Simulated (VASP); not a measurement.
Input of a VASP 6.6.1 run:

File INCAR:

```
SYSTEM = Hf7SiO15
PREC     = Accurate       ! precision mode
ENCUT    = 520            ! plane-wave cutoff, eV
EDIFF    = 1E-6           ! SCF threshold, eV
ISMEAR   = -1             ! smearing method
SIGMA    = 0.01           ! smearing width, eV
LREAL    = .FALSE.        ! projectors in reciprocal space
LASPH    = .TRUE.         ! aspherical terms in the spheres
NELM     = 120            ! most SCF steps
ALGO     = Normal         ! electronic algorithm
ISIF     = 2              ! what is computed and relaxed
LWAVE    = .FALSE.        ! write WAVECAR
LCHARG   = .FALSE.        ! write CHGCAR
GGA      = PE             ! functional
NELECT   = 162.0        
NBANDS   = 99             ! bands
GGA_COMPAT= .FALSE.
```

The input KPOINTS:

```
Automatic mesh
0
Gamma
  1 1 1
  0.25 0.25 0.25
```

The input POSCAR:

```
Hf7SiO15
1.0
   -0.8929106200      5.2124939800      5.2775973300
    4.2687115500      0.0000000000      5.2725637200
    5.1616221700      5.2124939800     -0.0050336100
Hf Si O
7 1 15
Direct
    0.4529659630      0.2825205786     -0.0087989272
    0.9558229419      0.7509765831      0.5053020069
    0.0144827033      0.7803399854      0.9460749528
    0.5099011151      0.3008233223      0.4449886208
    0.0815071978      0.1972461244      0.4948593192
    0.5494457790      0.7391875080      1.0123576554
    0.9919826258      0.2219456666      0.0531481735
    0.4622171154      0.7163299280      0.5717574121
    0.1587643222      0.8240509138      0.6049564639
    0.6131962473      0.3572487888      0.1251349651
    0.1217462406      0.4070540665      0.1436618357
    0.7158114289      0.6642093758      0.5607790143
    0.3707842644      0.6903753075      0.8617758162
    0.8575777435      0.1456349602      0.4113582064
    0.4076925233      0.0338291427      0.4540047788
    0.8817872771      0.5946172228      0.8783707269
    0.3109789860      0.0636015944     -0.0017233771
   -0.0007710775      0.1502870455      0.8025227949
    0.5105042147      0.6521580295      0.3253026019
    0.1925208281      0.4532075491      0.4682701509
    0.6925212639      0.9719398372      0.9619531648
    0.4806425371      0.4111577903      0.6807080607
    0.9855125295      0.8754913123      0.1883389940
```

Potentials or basis: VASP PAW PBE potentials, release 64 (Hf_pv, Si, O).

Command:

```bash
$ cat potpaw_PBE.64/Hf_pv/POTCAR potpaw_PBE.64/Si/POTCAR potpaw_PBE.64/O/POTCAR > POTCAR
$ mpirun -np 1 vasp_std > vasp.out
```

**Question.** What does it give for the largest force?

**Answer.** 0.271 eV/Å.

Forces on the atoms (eV/Å):
```
Hf  -0.096 -0.111  0.136
Hf  -0.208  0.040  0.051
Hf   0.104  0.020  0.118
Hf   0.055 -0.082  0.239
Hf   0.138  0.203  0.115
Hf   0.152  0.137  0.076
Hf  -0.092 -0.081 -0.117
Si  -0.024 -0.083  0.015
O    0.169 -0.118 -0.041
O    0.136 -0.004 -0.133
O   -0.079  0.046 -0.013
O   -0.004  0.115  0.207
O    0.030  0.049 -0.037
O   -0.046 -0.048 -0.061
O    0.047 -0.052 -0.072
O   -0.019  0.010  0.011
O    0.023  0.047  0.014
O   -0.122  0.087 -0.006
O   -0.066 -0.075 -0.135
O    0.054 -0.099 -0.090
O   -0.059 -0.034 -0.118
O   -0.121 -0.003 -0.189
O    0.027  0.034  0.028
```

Caveat: the k points lie up to 0.55 Å⁻¹ apart; the cell carries a net charge on a neutralising background, which shifts energy and pressure.

Cost: the PBE single point behind this (23 atoms in its input) needed 1.7 min on one MPI rank of Intel Xeon 8481C. The host was shared with other jobs.
